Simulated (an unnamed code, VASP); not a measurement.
# WS2: VASP beside the unnamed code

Contents of INCAR:

```
  ALGO = Normal
  DIPOL = 0.5 0.5 0.651
  EDIFF = 1E-6
  ENCUT = 400
  GGA = PS
  GGA_COMPAT = F
  IDIPOL = 3
  ISIF = 2
  ISMEAR = 0
  IVDW = 13
  LASPH = T
  LCHARG = F
  LDIPOL = T
  LREAL = F
  LWAVE = F
  NBANDS = 20
  NELM = 120
  NELMDL = -8
  PREC = Accurate
  SIGMA = 0.04
```

The input KPOINTS:

```
k-points
0
Gamma
  12 12 1
```

Contents of POSCAR:

```
WS2
1.0
    3.1307377623      0.0000000000      0.0000000000
   -1.5653688811      2.7112984347      0.0000000000
    0.0000000000      0.0000000000     25.1026816510
S W
2 1
Direct
    0.3333333333      0.6666666667      0.5873703582
    0.3333333333      0.6666666667      0.7137401199
    1.0000000000      0.0000000000      0.6512613169
```

Input for the unnamed code:

```yaml
crystal:
  lattice:
    - [3.1307377623, 0.0, 0.0]
    - [-1.5653688811, 2.7112984347, 0.0]
    - [0.0, 0.0, 25.102681651]
  atoms:
    - { symbol: S, position: [0.3333333333, 0.6666666667, 0.5873703582] }
    - { symbol: W, position: [1.0, 0.0, 0.6512613169] }
    - { symbol: S, position: [0.3333333333, 0.6666666667, 0.7137401199] }
basis:
  ecutwfc: 420
kpoints:
  mp_grid: { grid: [12, 12, 1] }
hamiltonian:
  xc: pbesol
  dispersion: d4
  pseudopotentials: { kind: paw, paw: { folder: soft_1 } }
scf:
  occupations: { method: gaussian, width: 0.04 }
  n_extra_bands: 7
  max_iter: 160
output:
  forces: true
  eigenvalues: true
  write_density: true
  write_potential: true
  elf: true
  volumetric_format: npy
efield:
  axis: 3
  dipole_correction: true
```

Alike in both runs: task single point; functional PBEsol; dispersion D4; k mesh 12 × 12 × 1; occupations gaussian, width 0.04 eV; no spin polarisation.

|  | VASP | unnamed code |
| --- | --- | --- |
| version | VASP 6.6.1 | unnamed code |
| potentials or method | VASP PAW PBE potentials, release 64 (S, W_sv), cutoff 400 eV | scalar-relativistic, plane waves, PAW |
| valence electrons in the cell | 26 | 26 |

```tsv
	VASP	unnamed code	unnamed code less VASP
gap on the k mesh at the Fermi level (eV)	1.93	1.93	0.000
least direct gap on the mesh (eV)	2.05	2.05	-0.003
rms of the force components (eV/Å)	0.275	0.279	+0.0039
```

VASP's potentials were made for PBE, not for PBEsol, and the unnamed code warns of the same on its side.

Neither program's run includes spin-orbit coupling.

Run times:

- unnamed code: 9.4 s of wall time on 2 threads of an AMD EPYC 7R43 (Zen 3), started by `dft run input.yaml --threads 2 --pin off --max-ram 5120MiB --backend cpu --events-out ev --progress --plain --runs-dir out`.

Each time is that of a single run on a shared host, so it is rough. A time includes anything else that the run computed. The unnamed code was a development build.
